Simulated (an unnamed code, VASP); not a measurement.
## BN in VASP and in the unnamed code

```xyz
2
Lattice="2.5140 0.0000 0.0000 -1.2570 2.1772 0.0000 0.0000 0.0000 28.0000" Properties=species:S:1:pos:R:3 pbc="T T T"
B     0.0000    1.4515   14.5000
N     1.2570    0.7257   13.5000
```

Alike in both runs: task single point; functional PBE; dispersion D3(BJ); k mesh 12 × 12 × 1; occupations gaussian, width 0.02 eV; no spin polarisation.

|  | VASP | unnamed code |
| --- | --- | --- |
| version | VASP 6.6.1 | unnamed code |
| potentials or method | VASP PAW PBE potentials, release 64 (B, N), cutoff 520 eV | scalar-relativistic, plane waves, PAW |
| valence electrons in the cell | 8 | 8 |

|  | VASP | unnamed code | unnamed code less VASP |
| --- | --- | --- | --- |
| gap on the k mesh at the Fermi level (eV) | none | none | - |
| rms of the force components (eV/Å) | 4.571 | 4.566 | -0.0041 |

Atom by atom the forces differ by 0.004 eV/Å (rms over components). A gap of «none» marks a metal or a gap that the smearing closes.

Run times:

|  | VASP | unnamed code |
| --- | --- | --- |
| wall time | not given | 4.3 s |
| run on | 1 core | 1 thread |
| processor | Intel Xeon 6975P-C (Granite Rapids) | Arm Neoverse V2 |
| launch command | `mpirun -np 1 vasp_std > vasp.out` | `dft run input.yaml --threads 1 --pin off --max-ram 3072MiB --backend cpu --events-out ev --progress --plain --runs-dir out` |

Each run was timed once on a shared host, so it is rough. A time includes anything else that the run computed. The unnamed code was a development build.
